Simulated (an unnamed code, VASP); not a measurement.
**Two plane-wave programs on CdSiN2**

```
Cd Si N
1.0
     3.11732    0.00000    0.00000
    -1.55866    2.69968    0.00000
     0.00000    0.00000    5.68714
Cd Si N
1 1 2
Direct
  0.33333 0.66667 0.01120
  0.66667 0.33333 0.52256
  0.33333 0.66667 0.40950
  0.66667 0.33333 0.80675
```

Change from the starting cell: uniaxial_z strain -1.0%.

Alike in both runs: task single point; functional PBE; k mesh 12 × 12 × 4; occupations fermi-dirac, width 0.02 eV; no spin polarisation.

|  | VASP | unnamed code |
| --- | --- | --- |
| version | VASP 6.6.1 | unnamed code |
| potentials or method | VASP PAW PBE potentials, release 64 (Cd, Si, N) | plane waves, PAW |
| plane-wave cutoff (eV) | 600 | 420 |
| valence electrons in the cell | 26 | 34 |

|  | VASP | unnamed code | unnamed code less VASP |
| --- | --- | --- | --- |
| pressure (GPa) | 7.5 | 6.5 | -0.99 |
| traceless stress, the component that is largest in VASP (GPa) | 3.14 | 3.15 | +0.004 |
| rms of the force components (eV/Å) | 0.131 | 0.140 | +0.0097 |

Atom by atom the forces differ by 0.061 eV/Å (rms over components). VASP's potentials hold 26 valence electrons a cell and the unnamed code's 34, so a difference there can come from the potentials and not from the codes.

Cost of the runs:

- unnamed code: 6.2 s of wall time on 4 threads of an Intel Xeon at 2.5 GHz (Skylake/Cascade Lake), started by `dft run input.yaml --threads 4 --pin off --max-ram 4608MiB --backend cpu --events-out ev --progress --plain --runs-dir out`.

Each run was timed once on a host shared with other jobs, which can slow it. A run may also have computed things that aren't shown. The unnamed code was a development build. These times show the scale of the cost.
